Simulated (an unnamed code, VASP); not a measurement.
**Two plane-wave programs on HfTa**

The input INCAR:

```
SYSTEM = HfTa
PREC     = Accurate       ! precision mode
ENCUT    = 520            ! plane-wave cutoff, eV
EDIFF    = 1E-6           ! SCF threshold, eV
ISMEAR   = -1             ! smearing method
SIGMA    = 0.05           ! smearing width, eV
LREAL    = .False.        ! projectors in reciprocal space
LASPH    = .True.         ! aspherical terms in the spheres
NELM     = 60             ! most SCF steps
ALGO     = Normal         ! electronic algorithm
ISIF     = 2              ! what is computed and relaxed
LWAVE    = .False.        ! write WAVECAR
LCHARG   = .False.        ! write CHGCAR
GGA      = PS             ! functional
NBANDS   = 18             ! bands
```

The input KPOINTS:

```
regular mesh
0
Gamma
  10 10 6
  0 0 0
```

File POSCAR:

```
HfTa
1.0
    1.7127470000     -2.3996010000      0.0000000000
    1.7127470000      2.3996010000      0.0000000000
    0.0000000000      0.0000000000      4.8475550000
Ta Hf
1 1
Direct
    0.5000000000      0.5000000000      0.5000000000
    0.0000000000      0.0000000000      0.0000000000
```

File input.yaml:

```yaml
crystal:
  lattice:
    - [1.712747, -2.399601, 0.0]
    - [1.712747, 2.399601, 0.0]
    - [0.0, 0.0, 4.847555]
  atoms:
    - { symbol: Ta, position: [0.5, 0.5, 0.5] }
    - { symbol: Hf, position: [0.0, 0.0, 0.0] }
hamiltonian:
  xc: pbesol
  pseudopotentials: { kind: paw }
kpoints:
  mp_grid: { grid: [10, 10, 6] }
  band_path:
    path:
      - [[0.0, 0.0, 0.0], [0.377364493, 0.377364493, 0.0], [0.0, 0.5, 0.0], [0.0, 0.5, 0.5], [0.377364493, 0.377364493, 0.5], [0.0, 0.0, 0.5], [0.0, 0.0, 0.0], [-0.5, 0.5, 0.0], [-0.377364493, 0.622635507, 0.0], [-0.377364493, 0.622635507, 0.5], [-0.5, 0.5, 0.5], [-0.5, 0.5, 0.0]]
      - [[0.0, 0.0, 0.5], [-0.5, 0.5, 0.5]]
    npoints: 14
scf:
  occupations: { method: fermi_dirac, width: 0.05 }
  n_extra_bands: 6
output:
  forces: true
  stress: true
  eigenvalues: true
  fatbands: true
```

Alike in both runs: functional PBEsol; k mesh 10 × 10 × 6; occupations fermi-dirac, width 0.05 eV; no spin polarisation.

|  | VASP | unnamed code |
| --- | --- | --- |
| version | VASP 6.6.1 | unnamed code |
| potentials or method | VASP PAW PBE potentials, release 64 (Ta_pv, Hf_pv) | unnamed-code PAW |
| plane-wave cutoff (eV) | 520 | 420 |
| valence electrons in the cell | 21 | 39 |
| task | single point | band structure |

```tsv
	VASP	unnamed code	unnamed code less VASP
gap on the k mesh at the Fermi level (eV)	none	none	-
pressure (GPa)	-5.2	-5.0	+0.16
traceless stress, the component that is largest in VASP (GPa)	0.66	0.63	-0.029
```

VASP's potentials were made for PBE, not for PBEsol. A gap of «none» marks a metal or a gap that the smearing closes. With one functional, cell and mesh, what is left measures potentials, basis and numerics. VASP's potentials hold 21 valence electrons a cell and the unnamed code's 39, so a difference there can come from the potentials and not from the codes.

Neither program's run includes spin-orbit coupling.

Time and hardware:

- unnamed code: 7.5 s of wall time on 2 threads of an Arm Neoverse V1, started by `dft run input.yaml --threads 2 --pin off --max-ram 5632MiB --backend cpu --events-out ev --progress --plain --runs-dir out`.

Each time is that of a single run on a shared host, so it is rough. A time includes anything else that the run computed. The unnamed code was a development build.
